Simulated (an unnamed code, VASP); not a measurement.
**One calculation of Al3CoNi2, two programs**

```
CELL_PARAMETERS angstrom
2.95513 0.00000 0.00000
0.00000 2.95513 0.00000
0.00000 0.00000 8.86539
ATOMIC_POSITIONS crystal
Al 0.00000 0.00000 0.66667
Al 0.00000 0.00000 0.00000
Al 0.00000 0.00000 0.33333
Co 0.50000 0.50000 0.50000
Ni 0.50000 0.50000 0.83333
Ni 0.50000 0.50000 0.16667
```

Alike in both runs: task single point; functional PBE; k mesh 6 × 6 × 2; occupations gaussian, width 0.1 eV; collinear spin.

|  | VASP | unnamed code |
| --- | --- | --- |
| version | VASP 6.6.1 | unnamed code |
| potentials or method | VASP PAW PBE potentials, release 64 (Al, Co, Ni) | scalar-relativistic, plane waves, PAW |
| plane-wave cutoff (eV) | 600 | 420 |
| valence electrons in the cell | 38 | 62 |

VASP gave:

| Quantity | Value |
| --- | --- |
| gap on the k mesh at the Fermi level (eV) | none |
| pressure (GPa) | -10.5 |
| traceless stress, the component that is largest in VASP (GPa) | 0.40 |
| rms of the force components (eV/Å) | 0.111 |
| net moment per atom (μB) | 0.07 |

**Question.** Estimate the unnamed code's values.

**Answer.** gap on the k mesh at the Fermi level (eV): none; pressure (GPa): -10.5; traceless stress, the component that is largest in VASP (GPa): 0.40; rms of the force components (eV/Å): 0.113; net moment per atom (μB): 0.06.

Atom by atom the forces differ by 0.002 eV/Å (rms over components). A gap of «none» marks a metal or a gap that the smearing closes. The functional is the same, so the differences come from potentials, cutoffs and numerics. VASP's potentials hold 38 valence electrons a cell and the unnamed code's 62, so a difference there can come from the potentials and not from the codes. The unnamed code's warnings: seeded moment not kept.

Cost of the runs:

|  | VASP | unnamed code |
| --- | --- | --- |
| wall time | not given | 8.5 s |
| run on | 1 core | 1 thread |
| processor | virtual AMD Turin | Intel Xeon 6975P-C (Granite Rapids) |
| launch command | `mpirun -np 1 vasp_std > vasp.out` | `dft run input.yaml --threads 1 --pin off --max-ram 2560MiB --backend cpu --events-out ev --progress --plain --runs-dir out` |

Each time is that of a single run on a host shared with other jobs, which can slow it. A time includes anything else that the run computed. The unnamed code was a development build.
